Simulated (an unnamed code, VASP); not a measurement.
# One calculation of Ba2ScCuO4, two programs

```
Ba Sc Cu O
1.0
     4.06196    0.00000    0.00000
     0.00000    4.06196    0.00000
     0.00000    0.00000    7.80105
Ba Sc Cu O
2 1 1 4
Direct
  0.50000 0.50000 0.76733
  0.50000 0.50000 0.23267
  0.00000 0.00000 0.00000
  0.00000 0.00000 0.50000
  0.00000 0.50000 0.00000
  0.50000 0.00000 0.00000
  0.00000 0.00000 0.72540
  0.00000 0.00000 0.27460
```

Alike in both runs: functional LDA; k mesh 3 × 3 × 2; no spin polarisation.

The unnamed code relaxed the structure, and its values are those at the end. VASP's run is a single point on that final structure, the one shown.

```csv
,VASP,unnamed code
version,VASP 6.6.1,unnamed code
potentials or method,"VASP PAW LDA potentials, release 64 (Ba_sv, Sc_sv, Cu_sv_GW, O), cutoff 820 eV","plane waves, PAW"
occupations,"gaussian, width 0.01 eV",fixed
valence electrons in the cell,74,74
```

The unnamed code gave:

- pressure (GPa): 0.0
- rms of the force components (eV/Å): 0.000

Estimate VASP's values.

pressure (GPa): 1.9; rms of the force components (eV/Å): 0.064.

LDA's correlation is that of Perdew and Zunger in VASP and of Perdew and Wang (1992) in the unnamed code. The unnamed code's warnings: stress scf threshold loose.

The k mesh is coarse, so the values compare programs but aren't converged. Spin-orbit coupling is off throughout.
